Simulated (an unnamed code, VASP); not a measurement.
**Two plane-wave programs on Pb**

```
Pb
1.0
     0.00000    2.51429    2.51429
     2.51429    0.00000    2.51429
     2.51429    2.51429    0.00000
Pb
1
Direct
  0.00000 0.00000 0.00000
```

Alike in both runs: task single point; functional HSE06; k mesh 8 × 8 × 8; occupations gaussian, width 0.05 eV; no spin polarisation.

|  | VASP | unnamed code |
| --- | --- | --- |
| version | VASP 6.6.1 | unnamed code |
| potentials or method | VASP PAW PBE potentials, release 64 (Pb_d) | scalar-relativistic, plane waves, PAW |
| plane-wave cutoff (eV) | 400 | 600 |
| valence electrons in the cell | 14 | 14 |

|  | VASP | unnamed code | unnamed code less VASP |
| --- | --- | --- | --- |
| gap on the k mesh at the Fermi level (eV) | none | none | - |
| pressure (GPa) | -1.0 | -0.9 | +0.08 |

A gap of «none» marks a metal or a gap that the smearing closes. With one functional, cell and mesh, what is left measures potentials, basis and numerics. The unnamed code's warnings: filled band counts differ across k points, stress exchange threshold loose, stress scf threshold loose.

Spin-orbit coupling is off throughout.
